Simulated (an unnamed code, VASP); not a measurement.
## One calculation of Bi, two programs

INCAR

```
SYSTEM = Bi
  PREC = Accurate
  ENCUT = 520
  EDIFF = 1E-7
  ISMEAR = 0
  SIGMA = 0.1
  LREAL = .False.
  LASPH = .True.
  NELM = 60
  ALGO = Normal
  ISIF = 2
  LWAVE = .False.
  LCHARG = .False.
  LDIPOL = .True.
  IDIPOL = 3
  DIPOL = 0.5 0.5 0.500
  GGA = CA
  NBANDS = 86
  KPAR = 4
```

The input KPOINTS:

```
regular mesh
0
Gamma
  8 6 1
  0 0 0
```

POSCAR

```
Bi
1.0
    4.6273409022      0.0000000000      0.0000000000
    0.2628586486      6.4450862217      0.0000000000
    0.0000000000      0.0000000000     23.9879802513
Bi
10
Direct
    0.0257074255      0.2628537127      0.3126565856
    0.9742925745      0.7371462873      0.3126565856
    0.5257074255      0.7628537127      0.4063282928
    0.4742925745      0.2371462873      0.4063282928
    0.0257074255      0.2628537127      0.5000000000
    0.9742925745      0.7371462873      0.5000000000
    0.5257074255      0.7628537127      0.5936717072
    0.4742925745      0.2371462873      0.5936717072
    0.0257074255      0.2628537127      0.6873434144
    0.9742925745      0.7371462873      0.6873434144
```

Input for the unnamed code:

```yaml
crystal:
  lattice:
    - [4.6273409022, 0.0, 0.0]
    - [0.2628586486, 6.4450862217, 0.0]
    - [0.0, 0.0, 23.9879802513]
  atoms:
    - { symbol: Bi, position: [0.0257074255, 0.2628537127, 0.3126565856] }
    - { symbol: Bi, position: [0.9742925745, 0.7371462873, 0.3126565856] }
    - { symbol: Bi, position: [0.5257074255, 0.7628537127, 0.4063282928] }
    - { symbol: Bi, position: [0.4742925745, 0.2371462873, 0.4063282928] }
    - { symbol: Bi, position: [0.0257074255, 0.2628537127, 0.5] }
    - { symbol: Bi, position: [0.9742925745, 0.7371462873, 0.5] }
    - { symbol: Bi, position: [0.5257074255, 0.7628537127, 0.5936717072] }
    - { symbol: Bi, position: [0.4742925745, 0.2371462873, 0.5936717072] }
    - { symbol: Bi, position: [0.0257074255, 0.2628537127, 0.6873434144] }
    - { symbol: Bi, position: [0.9742925745, 0.7371462873, 0.6873434144] }
basis:
  ecutwfc: 420
kpoints:
  mp_grid: { grid: [8, 6, 1] }
hamiltonian:
  xc: lda
scf:
  occupations: { method: gaussian, width: 0.1 }
output:
  forces: true
  stress: true
  eigenvalues: true
  write_density: true
  write_potential: true
  elf: true
  volumetric_format: npy
efield:
  axis: 3
  dipole_correction: true
  ramp_width: 0.04
```

Alike in both runs: task single point; functional LDA; k mesh 8 × 6 × 1; occupations gaussian, width 0.1 eV; no spin polarisation.

|  | VASP | unnamed code |
| --- | --- | --- |
| version | VASP 6.6.1 | unnamed code |
| potentials or method | VASP PAW LDA potentials, release 64 (Bi_d) | scalar-relativistic, plane waves, PAW |
| plane-wave cutoff (eV) | 520 | 420 |
| valence electrons in the cell | 150 | 150 |

```tsv
	VASP	unnamed code	unnamed code less VASP
gap on the k mesh at the Fermi level (eV)	none	none	-
rms of the force components (eV/Å)	0.407	0.406	-0.0007
```

LDA's correlation is that of Perdew and Zunger in VASP and of Perdew and Wang (1992) in the unnamed code. Atom by atom the forces differ by 0.012 eV/Å (rms over components). A gap of «none» marks a metal or a gap that the smearing closes. The unnamed code's warnings: xc potential rough in thin density.

Neither program's run includes spin-orbit coupling.

Run times:

- unnamed code: 54 s of wall time on 4 threads of an Intel Xeon Platinum 8259CL (Skylake/Cascade Lake), started by `dft run input.yaml --threads 4 --pin off --max-ram 8192MiB --backend cpu --events-out ev --progress --plain --runs-dir out`.

Each time is that of a single run on a host shared with other jobs, which can slow it. A time includes anything else that the run computed. The unnamed code was a development build.
